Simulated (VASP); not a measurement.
InP: single point with LDA

The system is InP.

```
In P
1.0
     0.00000    2.93450    2.93450
     2.93450    0.00000    2.93450
     2.93450    2.93450    0.00000
In P
1 1
Direct
  0.00000 0.00000 0.00000
  0.25000 0.25000 0.25000
```

```
Program             : VASP 6.6.1
Task                : single point
Functional          : LDA
Potentials or basis : VASP PAW LDA potentials, release 64 (In_d, P)
Cutoff              : 500 eV
k mesh              : 6 × 6 × 6
Occupations         : gaussian, width 0.1 eV
Spin                : no spin polarisation
```

```json
{"Pressure": "-1.5 GPa", "Band gap on the k mesh": "0.48 eV"}
```

Levels at points of the mesh, in eV from the valence-band top:
| k point | band 6 | band 7 | band 8 | band 9 | band 10 | band 11 | band 12 | band 13 |
| --- | --- | --- | --- | --- | --- | --- | --- | --- |
| (0.00, 0.00, 0.00) | -11.52 | 0.00 | 0.00 | 0.00 | 0.48 | 3.96 | 3.96 | 3.96 |
| (0.50, 0.00, 0.00) | -9.78 | -5.81 | -0.99 | -0.99 | 1.31 | 4.70 | 4.70 | 6.88 |
| (0.50, 0.50, 0.00) | -9.11 | -5.85 | -2.35 | -2.35 | 1.60 | 2.12 | 8.97 | 9.40 |

Wall time 11 s on 1 thread of Intel(R) Xeon(R) Processor (Emerald Rapids) (shared host), peak memory 0.15 GiB.

Caveat: semilocal functionals underestimate gaps, and a narrow one can read as zero; spin-orbit coupling is left out, which moves the levels of the heavy elements.
